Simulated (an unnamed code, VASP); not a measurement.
# MoSe3 in VASP and in the unnamed code

```xyz
4
Lattice="6.6906 0.0000 0.0000 -3.3453 5.7942 0.0000 0.0000 0.0000 3.0056" Properties=species:S:1:pos:R:3 pbc="T T T"
Mo    0.0000    0.0000    0.0000
Se    2.0019    0.0000    1.5028
Se   -1.0009    1.7337    1.5028
Se    2.3444    4.0606    1.5028
```

Alike in both runs: task single point; functional r2SCAN; k mesh 6 × 6 × 12; occupations gaussian, width 0.1 eV; no spin polarisation.

|  | VASP | unnamed code |
| --- | --- | --- |
| version | VASP 6.6.1 | unnamed code |
| potentials or method | VASP PAW PBE potentials, release 64 (Mo_sv, Se) | scalar-relativistic, plane waves, PAW |
| plane-wave cutoff (eV) | 520 | 500 |
| valence electrons in the cell | 32 | 62 |

|  | VASP | unnamed code | unnamed code less VASP |
| --- | --- | --- | --- |
| gap on the k mesh at the Fermi level (eV) | none | none | - |
| pressure (GPa) | -1.0 | -1.2 | -0.11 |
| traceless stress, the component that is largest in VASP (GPa) | 0.18 | 0.14 | -0.038 |
| rms of the force components (eV/Å) | 0.079 | 0.091 | +0.0112 |

VASP's potentials were made for PBE, not for r2SCAN. Atom by atom the forces differ by 0.011 eV/Å (rms over components). A gap of «none» marks a metal or a gap that the smearing closes. With one functional, cell and mesh, what is left measures potentials, basis and numerics. VASP's potentials hold 32 valence electrons a cell and the unnamed code's 62, so a difference there can come from the potentials and not from the codes.

Time and hardware:

|  | VASP | unnamed code |
| --- | --- | --- |
| wall time | not given | 228 s |
| run on | 1 core | 1 thread |
| processor | Intel Xeon 6975P-C (Granite Rapids) | Arm Neoverse V1 |
| launch command | `mpirun -np 1 vasp_std > vasp.out` | `dft run input.yaml --threads 1 --pin off --max-ram 2560MiB --backend cpu --events-out ev --progress --plain --runs-dir out` |

Each run was timed once on a shared host, so it is rough. A time includes anything else that the run computed. The unnamed code was a development build. These times show the scale of the cost.
